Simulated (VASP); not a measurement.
Crystal: CuF.

```
Cu F
1.0
     2.94668    0.00000    0.00000
    -1.47334    2.55190    0.00000
     0.00000    0.00000    3.68316
Cu F
2 2
Direct
  0.33333 0.66667 0.25000
  0.66667 0.33333 0.75000
  0.66667 0.33333 0.25000
  0.33333 0.66667 0.75000
```

- Program: VASP 6.6.1
- Task: relaxation of cell and atoms
- Functional: PBE
- Potentials or basis: VASP PAW PBE potentials, release 64 (Cu, F)
- Cutoff: 600 eV
- k mesh: 12 × 12 × 6
- Occupations: fermi-dirac, width 0.02 eV
- Spin: no spin polarisation

At the start: pressure 252.1 GPa; volume 6.92 Å³/atom.

Question: How do energy, volume and symmetry change on relaxing?

Answer: Over 15 steps the energy falls by 2711.5 meV/atom and the volume is 12.72 Å³/atom (+83.7 %); space group P6_3/mmc (No. 194, to 0.1 Å) before and after.

The path:
| step | energy change (eV) | largest force (eV/Å) | pressure (GPa) | volume (Å³) |
| --- | --- | --- | --- | --- |
| 1 | 0.0000 | 0.0000 | 252.08 | 27.70 |
| 2 | 0.3769 | 0.0000 | -67.00 | 98.32 |
| 3 | -10.7090 | 0.0000 | -9.90 | 54.97 |
| 4 | -10.8182 | 0.0000 | -4.44 | 52.57 |
| 5 | -10.8429 | 0.0000 | -0.04 | 50.86 |
| 6 | -10.8405 | 0.0000 | 1.54 | 50.31 |
| 7 | -10.8417 | 0.0000 | 1.45 | 50.33 |
| 8 | -10.8438 | 0.0000 | 1.36 | 50.38 |
| 9 | -10.8454 | 0.0000 | 0.73 | 50.62 |
| 10 | -10.8458 | 0.0000 | -0.34 | 51.01 |
| 11 | -10.8459 | 0.0000 | -0.01 | 50.88 |
| 12 | -10.8459 | 0.0000 | 0.01 | 50.87 |
| 13 | -10.8460 | 0.0000 | 0.04 | 50.87 |
| 14 | -10.8460 | 0.0000 | -0.02 | 50.88 |
| 15 | -10.8461 | 0.0000 | -0.03 | 50.88 |

Final structure:
```
Cu F
1.0
     3.59458    0.00000    0.00000
    -1.79729    3.11300    0.00000
     0.00000    0.00000    4.54691
Cu F
2 2
Direct
  0.33333 0.66667 0.25000
  0.66667 0.33333 0.75000
  0.66667 0.33333 0.25000
  0.33333 0.66667 0.75000
```

Caveat: the volume moved by over 15 % at a fixed basis, so the end points are rough.

Run time: the PBE cell relaxation behind this (4 atoms in its input) took 3.6 min (wall time) on one MPI rank of Intel Xeon 6975P-C (Granite Rapids). The command was `mpirun -np 1 vasp_std > vasp.out`. The host was shared with other jobs, which can slow a run.
